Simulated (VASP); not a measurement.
Input of a VASP 6.6.1 run:

The input INCAR:

```
PREC = Accurate ; ENCUT = 500
EDIFF = 1E-7 ; ISMEAR = 0
SIGMA = 0.1 ; LREAL = False
LASPH = True ; NELM = 120
ALGO = Normal ; ISIF = 3
LWAVE = False ; LCHARG = False
GGA = PE ; IBRION = 2
NSW = 90 ; EDIFFG = -0.04
GGA_COMPAT = False ; NELMIN = 4
```

The input KPOINTS:

```
Automatic mesh
0
Gamma
  6 6 6
```

POSCAR

```
BaTl
1.0
    0.0000000000      3.0388128100      3.0388128100
    3.0388128100      0.0000000000      3.0388128100
    3.0388128100      3.0388128100      0.0000000000
Ba Tl
1 1
Direct
    0.5000000000      0.5000000000      0.5000000000
    0.0000000000      0.0000000000      0.0000000000
```

Potentials or basis: VASP PAW PBE potentials, release 64 (Ba_sv, Tl_d).

Launch:

```bash
$ cat potpaw_PBE.64/Ba_sv/POTCAR potpaw_PBE.64/Tl_d/POTCAR > POTCAR
$ mpirun -np 1 vasp_std > vasp.out
```

Problem. What does it give for the relaxed cell?

Solution. a = 5.131 Å, b = 5.131 Å, c = 5.131 Å, α = 60.00°, β = 60.00°, γ = 60.00°.

Problem. Estimate the band gap on the k mesh.

Solution. Zero (an odd number of electrons rules out a gap without spin polarisation).

Problem. Estimate the relaxed volume.

Solution. 47.76 Å³/atom.

Step by step:
```
step  energy change (eV)  largest force (eV/Å)  pressure (GPa)  volume (Å³)
   1              0.0000                0.0000           27.67        56.12
   2             -2.1591                0.0000           -1.46       105.41
   3             -2.2080                0.0000            0.39        93.27
   4             -2.2103                0.0000           -0.06        95.52
```

Caveat: the volume moved by over 15 % at a fixed basis, so the end points are rough; spin-orbit coupling is left out, which moves the levels of the heavy elements.

Timing: the PBE cell relaxation behind this (2 atoms in its input) took 35 s (wall time) on one MPI rank of Intel Xeon 8481C. The host was shared with other jobs, which can slow a run.
